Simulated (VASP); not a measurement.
Wanted: the native input for a VASP 6.6.1 run.

* Task: relaxation of cell and atoms
* Functional: PBEsol
* Potentials or basis: VASP PAW PBE potentials, release 64 (Pb_d)
* Cutoff: 500 eV
* k mesh: 12 × 12 × 6
* Occupations: fermi-dirac, width 0.08 eV
* Spin: no spin polarisation
* Dipole correction: no
* Further INCAR settings: ALGO = Normal; EDIFF = 1e-07; IBRION = 2; EDIFFG = -0.002; NSW = 100; ISIF = 3

The structure of Pb lies in POSCAR:

```
Pb
1.0
    3.4800000000      0.0000000000      0.0000000000
   -1.7400000000      3.0137684052      0.0000000000
    0.0000000000      0.0000000000      5.5900000000
Pb
2
Direct
    0.3333333333      0.6666666667      0.2500000000
    0.6666666667      0.3333333333      0.7500000000
```

This isn't the form of Pb at room conditions, which is fcc.

One way to write it, as run:

INCAR

```
ALGO = Normal
EDIFF = 1E-7
EDIFFG = -0.002
ENCUT = 500
GGA = PS
GGA_COMPAT = False
IBRION = 2
ISIF = 3
ISMEAR = -1
LASPH = True
LCHARG = False
LREAL = False
LWAVE = False
NELM = 120
NELMIN = 4
NSW = 100
PREC = Accurate
SIGMA = 0.08
```

KPOINTS

```
k-points
0
Gamma
  12 12 6
```

Potentials or basis: VASP PAW PBE potentials, release 64 (Pb_d).

Launch:

```bash
$ cat potpaw_PBE.64/Pb_d/POTCAR > POTCAR
$ mpirun -np 1 vasp_std > vasp.out
```

Results of the run:

The relaxed volume is 29.78 Å³/atom. The relaxed cell is a = 3.469 Å, b = 3.469 Å, c = 5.716 Å, α = 90.00°, β = 90.00°, γ = 120.00° and the space group after relaxing (to 0.1 Å) is P6_3/mmc (No. 194). The energy gained by relaxing is 3.6 meV/atom. The ionic steps are 10, the pressure after relaxing is 0.0 GPa and the band gap on the k mesh is zero (bands 14 and 15 overlap by 8.08 eV).

Caveat: the PAW data sets were made with another functional, which shifts forces and pressure a little; spin-orbit coupling is left out, which moves the levels of the heavy elements.

It took 8.4 min on 1 thread of Intel(R) Xeon(R) Processor (Emerald Rapids), on a shared host, peak memory 0.22 GiB.
